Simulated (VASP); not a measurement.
# HfGe (CsCl type) (Pm-3m) in VASP: further runs, part 2 of 2

VASP 6.6.1. The steps go on from the part before.

### Step 3. Single point, PBEsol

This run uses another cell than the first one, of 18.10 Å³/atom.

The input, INCAR:

```
ALGO = Normal
EDIFF = 1E-6
ENCUT = 500
GGA = PS
GGA_COMPAT = False
ISIF = 2
ISMEAR = -1
LASPH = True
LCHARG = False
LREAL = False
LWAVE = False
NBANDS = 19
NELM = 120
PREC = Accurate
SIGMA = 0.05
```

The input, KPOINTS:

```
k-points
0
Gamma
  13 13 13
```

The input, POSCAR:

```
HfGe
1.0
    3.3077596608      0.0000000000      0.0000000000
    0.0000000000      3.3077596608      0.0000000000
    0.0000000000      0.0000000000      3.3077596608
Hf Ge
1 1
Direct
    0.0000000000      0.0000000000      0.0000000000
    0.5000000000      0.5000000000      0.5000000000
```

Potentials or basis: VASP PAW PBE potentials, release 64 (Hf_pv, Ge_d).

On the command line:

```
$ cat potpaw_PBE.64/Hf_pv/POTCAR potpaw_PBE.64/Ge_d/POTCAR > POTCAR
$ mpirun -np 1 vasp_std > vasp.out
```

OUTCAR:

```text
EDIFF = 1E-6
   ENCUT = 500
   GGA = PS
   ISIF = 2
   ISMEAR = -1
   LASPH = True
   LREAL = False
   NELM = 120
   PREC = Accurate

 ion  position               nearest neighbor table
   1  0.000  0.000  0.000-   2 2.86   2 2.86   2 2.86   2 2.86   2 2.86   2 2.86   2 2.86   2 2.86

   2  0.500  0.500  0.500-   1 2.86   1 2.86   1 2.86   1 2.86   1 2.86   1 2.86   1 2.86   1 2.86

  LATTYP: Found a simple cubic cell.
 ALAT       =     3.3077596608

  Lattice vectors:

 A1 = (   3.3077596608,   0.0000000000,   0.0000000000)
 A2 = (   0.0000000000,   3.3077596608,   0.0000000000)
 A3 = (   0.0000000000,   0.0000000000,   3.3077596608)

Analysis of symmetry for initial positions (statically):
=====================================================================
 Subroutine PRICEL returns:
 Original cell was already a primitive cell.

 Routine SETGRP: Setting up the symmetry group for a
 simple cubic supercell.

 Subroutine GETGRP returns: Found 48 space group operations
 (whereof 48 operations were pure point group operations)
 out of a pool of 48 trial point group operations.

The static configuration has the point symmetry O_h .

Analysis of symmetry for dynamics (positions and initial velocities):
=====================================================================
 Subroutine PRICEL returns:
 Original cell was already a primitive cell.

 Routine SETGRP: Setting up the symmetry group for a
 simple cubic supercell.

 Subroutine GETGRP returns: Found 48 space group operations
 (whereof 48 operations were pure point group operations)
 out of a pool of 48 trial point group operations.

The dynamic configuration has the point symmetry O_h .

 Subroutine INISYM returns: Found 48 space group operations
 (whereof 48 operations are pure point group operations),
 and found     1 'primitive' translations

----------------------------------------------------------------------------------------

                                     Primitive cell

  volume of cell :      36.1911

  direct lattice vectors                    reciprocal lattice vectors
     3.307759661  0.000000000  0.000000000     0.302319425  0.000000000  0.000000000
     0.000000000  3.307759661  0.000000000     0.000000000  0.302319425  0.000000000
     0.000000000  0.000000000  3.307759661     0.000000000  0.000000000  0.302319425

  length of vectors
     3.307759661  3.307759661  3.307759661     0.302319425  0.302319425  0.302319425

  position of ions in fractional coordinates (direct lattice)
     0.000000000  0.000000000  0.000000000
     0.500000000  0.500000000  0.500000000

  ion indices of the primitive-cell ions
   primitive index   ion index
                 1           1
                 2           2

----------------------------------------------------------------------------------------

 KPOINTS: k-points

Automatic generation of k-mesh.
 Grid dimensions read from file:
 generate k-points for:   13   13   13

 Generating k-lattice:

  Cartesian coordinates                     Fractional coordinates (reciprocal lattice)
     0.023255340  0.000000000  0.000000000     0.076923077  0.000000000  0.000000000
     0.000000000  0.023255340  0.000000000     0.000000000  0.076923077  0.000000000
     0.000000000  0.000000000  0.023255340     0.000000000  0.000000000  0.076923077

  Length of vectors
     0.023255340  0.023255340  0.023255340

  Shift w.r.t. Gamma in fractional coordinates (k-lattice)
     0.000000000  0.000000000  0.000000000

 Subroutine IBZKPT returns following result:
 ===========================================

 Found     84 irreducible k-points:

 Following reciprocal coordinates:
            Coordinates               Weight
  0.000000  0.000000  0.000000      1.000000
  0.076923  0.000000  0.000000      6.000000
  0.153846  0.000000  0.000000      6.000000
  0.230769  0.000000  0.000000      6.000000
  0.307692  0.000000  0.000000      6.000000
  0.384615  0.000000  0.000000      6.000000
[... 16 lines left out ...]
  0.307692  0.307692  0.000000     12.000000
  0.384615  0.307692  0.000000     24.000000
 [... further k-points ...]
   k-points           NKPTS =     84   k-points in BZ     NKDIM =     84   number of bands    NBANDS=     19
   number of dos      NEDOS =    301   number of ions     NIONS =      2
   total plane-waves  NPLWV =  13824
   dimension x,y,z NGX =    24 NGY =   24 NGZ =   24
   dimension x,y,z NGXF=    48 NGYF=   48 NGZF=   48
   ions per type =               1   1
   NGX,Y,Z   is equivalent  to a cutoff of  12.06, 12.06, 12.06 a.u.
   NGXF,Y,Z  is equivalent  to a cutoff of  24.12, 24.12, 24.12 a.u.
 SYSTEM =  unknown system
   PREC   = accura    normal or accurate (medium, high low for compatibility)
   ISTART =      0    job   : 0-new  1-cont  2-samecut
   ICHARG =      2    charge: 1-file 2-atom 10-const
   ISPIN  =      1    spin polarized calculation?
   LNONCOLLINEAR =      F non collinear calculations
   LSORBIT =      F    spin-orbit coupling
   LASPH  =      T    aspherical Exc in radial PAW
   ENCUT  =  500.0 eV  36.75 Ry    6.06 a.u.   6.03  6.03  6.03*2*pi/ulx,y,z
   NELM   =    120;   NELMIN=  2; NELMDL= -5     # of ELM steps
   EDIFF  = 0.1E-05   stopping-criterion for ELM
   LREAL  =      F    real-space projection
   EDIFFG = 0.1E-04   stopping-criterion for IOM
   NSW    =      0    number of steps for IOM
   IBRION =     -1    ionic relax: 0-MD 1-quasi-New 2-CG
   NFREE  =      0    steps in history (QN), initial steepest desc. (CG)
   ISIF   =      2    stress and relaxation
   ISYM   =      2    0-nonsym 1-usesym 2-fastsym
   POTIM  = 0.5000    time-step for ionic-motion
   TEBEG  =    0.0;   TEEND  =   0.0 temperature during run
   PSTRESS=    0.0 pullay stress
   NELECT =      24.0000    total number of electrons
   NUPDOWN=      -1.0000    fix difference up-down
   EMIN   =  10.00;   EMAX   =-10.00  energy-range for DOS
   EFERMI =   0.00;   METHOD = LEGACY
   ISMEAR =    -1;   SIGMA  =   0.05  broadening in eV -4-tet -1-fermi 0-gaus
   EFERMI_NEDOS =   21; number of points for ismear=-14 and -15
   IALGO  =     38    algorithm
   IMIX   =      4    mixing-type and parameters
     AMIX     =   0.40;   BMIX     =  1.00
     AMIX_MAG =   1.60;   BMIX_MAG =  1.00
  volume/ion in A,a.u.               =      18.10       122.11
  Fermi-wavevector in a.u.,A,eV,Ry     =   1.427616  2.697802 27.729849  2.038086
  Thomas-Fermi vector in A             =   2.547766
   LORBIT       =      0    0 simple, 1 ext, 2 COOP (PROOUT), +10 PAW based schemes
   GGA     = PS    functional components
   LHFCALC =     F    Hartree Fock is set to
   AEXX    =    0.0000 exact exchange contribution
   IVDW    =     0    specifies the selected vdW correction
   LEPSILON=     F    determine dielectric tensor
   LRPA    =     F    only Hartree local field effects (RPA)
 non-spin polarized calculation
  energy-cutoff  :      500.00
  volume of cell :       36.19
 maximum number of plane-waves:       937
   NGX = 13   NGY = 13   NGZ = 13

 number of electron      24.0000033 magnetization

 Free energy of the ion-electron system (eV)
  ---------------------------------------------------
  ext. energy  EPLUGINS =         0.00000000
  ---------------------------------------------------
  free energy    TOTEN  =       -16.13169460 eV

  energy without entropy =      -16.11176797  energy(sigma->0) =      -16.12173128

 E-fermi :   6.6795     XC(G=0): -12.0582

 val. band max:        6.6661965296   @ k =   0.3077   0.2308   0.0769
 cond. band min:       6.6963948896   @ k =   0.3846   0.1538   0.1538
 fundamental gap:      0.0301983599
 Fermi energy:         6.6794914735

 k-point     1 :       0.0000    0.0000    0.0000
  band No.  band energies     occupation
      1     -23.7911      2.00000
      2     -23.7911      2.00000
      3     -23.7911      2.00000
      4     -17.3988      2.00000
      5     -17.3988      2.00000
      6     -17.3788      2.00000
[... 11 lines left out ...]
     18      12.3246      0.00000
     19      18.4414      0.00000

 k-point     2 :       0.0769    0.0000    0.0000
  band No.  band energies     occupation
      1     -23.8099      2.00000
      2     -23.7896      2.00000
      3     -23.7896      2.00000
      4     -17.3986      2.00000
      5     -17.3963      2.00000
      6     -17.3789      2.00000
[... 476 lines left out ...]
 k-point    24 :       0.3846    0.3077    0.0000
  band No.  band energies     occupation
      1     -24.0396      2.00000
      2     -23.9720      2.00000
      3     -23.7482      2.00000
      4     -17.3969      2.00000
      5     -17.3886      2.00000
      6     -17.3842      2.00000
[... 11 lines left out ...]
     18      13.4929      0.00000
     19      16.9508      0.00000

 [... further k-points ...]
[... 5 lines left out ...]
  --------------------------------------------------------------------------------------
  -------------------------------------------------------------------------------------
  Total       -0.0632278     -0.0632278     -0.0632278     -0.0000000      0.0000000     -0.0000000
  in kB       -2.7990912     -2.7990912     -2.7990912     -0.0000000      0.0000000     -0.0000000
  external PRESSURE =      -2.7990912 kB  Pullay stress =       0.0000000 kB

 VOLUME and BASIS-vectors are now :
 -----------------------------------------------------------------------------
  energy-cutoff  :      500.00
  volume of cell :       36.19
      direct lattice vectors                 reciprocal lattice vectors
     3.307759661  0.000000000  0.000000000     0.302319425  0.000000000  0.000000000
     0.000000000  3.307759661  0.000000000     0.000000000  0.302319425  0.000000000
     0.000000000  0.000000000  3.307759661     0.000000000  0.000000000  0.302319425

 POSITION                                       TOTAL-FORCE (eV/Angst)
 -----------------------------------------------------------------------------------
      0.00000      0.00000      0.00000         0.000000      0.000000      0.000000
      1.65388      1.65388      1.65388         0.000000      0.000000      0.000000
 -----------------------------------------------------------------------------------
    total drift:                                0.000000      0.000000     -0.000000

  FREE ENERGIE OF THE ION-ELECTRON SYSTEM (eV)
  ---------------------------------------------------
  free  energy   TOTEN  =       -16.1316945957 eV

  energy  without entropy=      -16.1117679725  energy(sigma->0) =      -16.12173128
```

OSZICAR:

```text
N       E                     dE             d eps       ncg     rms          rms(c)
DAV:   1     0.141379530519E+03    0.14138E+03   -0.12186E+04  3627   0.269E+03
DAV:   2    -0.187835194121E+01   -0.14326E+03   -0.13892E+03  3404   0.528E+02
DAV:   3    -0.165365994588E+02   -0.14658E+02   -0.14452E+02  3790   0.101E+02
DAV:   4    -0.168785436055E+02   -0.34194E+00   -0.34121E+00  3897   0.152E+01
DAV:   5    -0.168825252696E+02   -0.39817E-02   -0.39812E-02  3791   0.192E+00    0.406E+01
DAV:   6    -0.162051482827E+02    0.67738E+00   -0.17343E+00  4546   0.591E+00    0.260E+01
DAV:   7    -0.161400587881E+02    0.65089E-01   -0.33956E-01  4276   0.646E+00    0.407E+00
DAV:   8    -0.161323709378E+02    0.76879E-02   -0.22074E-02  3470   0.121E+00    0.634E-01
DAV:   9    -0.161317166316E+02    0.65431E-03   -0.45932E-03  4318   0.972E-01    0.297E-01
DAV:  10    -0.161316944109E+02    0.22221E-04   -0.13745E-04  3514   0.107E-01    0.136E-01
DAV:  11    -0.161316947052E+02   -0.29433E-06   -0.10772E-05  4190   0.353E-02    0.218E-02
DAV:  12    -0.161316945957E+02    0.10951E-06   -0.35260E-07  2070   0.521E-03
   1 F= -.16131695E+02 E0= -.16121731E+02  d E =-.199266E-01
```

It took 20 s on 1 thread of Intel Xeon 8259CL, shared host; peak memory 0.18 GiB.

Results:

* Free energy: -16.1317 eV
* Pressure: -0.3 GPa
* Band gap on the k mesh: zero (bands 12 and 13 overlap by 2.46 eV)

Caveat: the PAW data sets were made with another functional, which shifts forces and pressure a little; spin-orbit coupling is left out, which moves the levels of the heavy elements.

### Step 4. Single point, PBEsol+D4

This run uses another cell than the first one, of 11.76 Å³/atom.

The input, INCAR:

```
SYSTEM = HfGe
ALGO = Normal ; EDIFF = 1E-6
ENCUT = 500 ; GGA = PS
GGA_COMPAT = .False. ; ISIF = 2
ISMEAR = -1 ; ISYM = 0
IVDW = 13 ; LASPH = .True.
LCHARG = .False. ; LREAL = .False.
LWAVE = .False. ; NBANDS = 19
NELM = 120 ; PREC = Accurate
SIGMA = 0.05
```

The input, KPOINTS:

```
k-points
0
Gamma
  13 13 13
  0 0 0
```

The input, POSCAR:

```
HfGe
1.0
    2.8653107692      0.0000000000      0.0000000000
    0.0000000000      2.8653107692      0.0000000000
    0.0000000000      0.0000000000      2.8653107692
Hf Ge
1 1
Direct
    0.0000000000      0.0000000000      0.0000000000
    0.5000000000      0.5000000000      0.5000000000
```

On the command line:

```
$ cat potpaw_PBE.64/Hf_pv/POTCAR potpaw_PBE.64/Ge_d/POTCAR > POTCAR
$ mpirun -np 1 vasp_std > vasp.out
```

It took 3.3 min on 1 thread of Intel Xeon 8259CL, shared host; peak memory 0.56 GiB.

The run converged. Its results:

* Free energy: -13.0821 eV
* Pressure: 127.6 GPa
* Band gap on the k mesh: zero (bands 12 and 13 overlap by 4.70 eV)
* Dispersion energy per atom: -0.264 eV

Levels at points of the mesh, in eV from the Fermi level:
| k point | band 9 | band 10 | band 11 | band 12 | band 13 | band 14 | band 15 | band 16 |
| --- | --- | --- | --- | --- | --- | --- | --- | --- |
| (0.00, 0.00, 0.00) | -14.62 | -3.14 | -3.14 | 3.70 | 3.70 | 3.70 | 5.76 | 5.76 |

Caveat: the cell stands under pressure; the PAW data sets were made with another functional, which shifts forces and pressure a little; spin-orbit coupling is left out, which moves the levels of the heavy elements.

### Step 5. Overview

```csv
level,cell,gap on the mesh (eV),pressure (GPa)
PBEsol,"a = 3.252 Å, 2 atoms",none,7.0
PBEsol,"a = 3.308 Å, 2 atoms",none,-0.3
PBEsol+D4,"a = 2.865 Å, 2 atoms",none,127.6
```

Alike in all rows: task single point; potentials or basis VASP PAW PBE potentials, release 64 (Hf_pv, Ge_d); no spin polarisation; k mesh 13 × 13 × 13; cutoff (eV) 500; smearing fermi-dirac 0.05 eV.

Caveats: the PAW data sets were made with another functional, which shifts forces and pressure a little; spin-orbit coupling is left out, which moves the levels of the heavy elements; the cell stands under pressure (at least some runs).

Absolute energies hang on the potentials; compare differences alone.

The gap in the log of VASP goes by the Fermi energy; the results here count the filled bands.